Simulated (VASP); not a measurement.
Write the native input for VASP 6.6.1 that does the following.

```yaml
Task: single point
Functional: PBEsol
Potentials_or_basis: VASP PAW PBE potentials, release 64 (Fe)
Cutoff: 520 eV
k_mesh: 17 × 17 × 9
Occupations: fermi-dirac, width 0.1 eV
Spin: no spin polarisation
Dipole_correction: no
Further_INCAR_settings: ALGO = Normal; EDIFF = 1e-06; NBANDS = 15
```

The structure of Fe lies in POSCAR:

```
Fe
1.0
    2.4619652523      0.0000000000      0.0000000000
   -1.2309826262      2.1321244517      0.0000000000
    0.0000000000      0.0000000000      3.8934084372
Fe
2
Direct
    0.3333333333      0.6666666667      0.2500000000
    0.6666666667      0.3333333333      0.7500000000
```

This cell differs from its parent crystal: volume scaled by 1.04.

The input as run:

INCAR

```
PREC     = Accurate       # precision mode
ENCUT    = 520            # plane-wave cutoff, eV
EDIFF    = 1E-6           # SCF threshold, eV
ISMEAR   = -1             # smearing method
SIGMA    = 0.1            # smearing width, eV
LREAL    = F              # projectors in reciprocal space
LASPH    = T              # aspherical terms in the spheres
NELM     = 60             # most SCF steps
ALGO     = Normal         # electronic algorithm
ISIF     = 2              # what is computed and relaxed
LWAVE    = F              # write WAVECAR
LCHARG   = F              # write CHGCAR
GGA      = PS             # functional
NBANDS   = 15             # bands
```

KPOINTS

```
regular mesh
0
Gamma
  17 17 9
```

Potentials or basis: VASP PAW PBE potentials, release 64 (Fe).

Command:

```bash
$ cat potpaw_PBE.64/Fe/POTCAR > POTCAR
$ mpirun -np 1 vasp_std > vasp.out
```

It gave:

* Pressure: -11.9 GPa
* Band gap on the k mesh: zero (band 8 reaches 7.60 eV, above the bottom of band 9 at 5.73 eV)

Caveat: the PAW data sets were made with another functional, which shifts forces and pressure a little; the run has no spin polarisation.

It took 78 s on 1 thread of AMD EPYC 7R13, with other jobs on the host, peak memory 0.13 GiB.
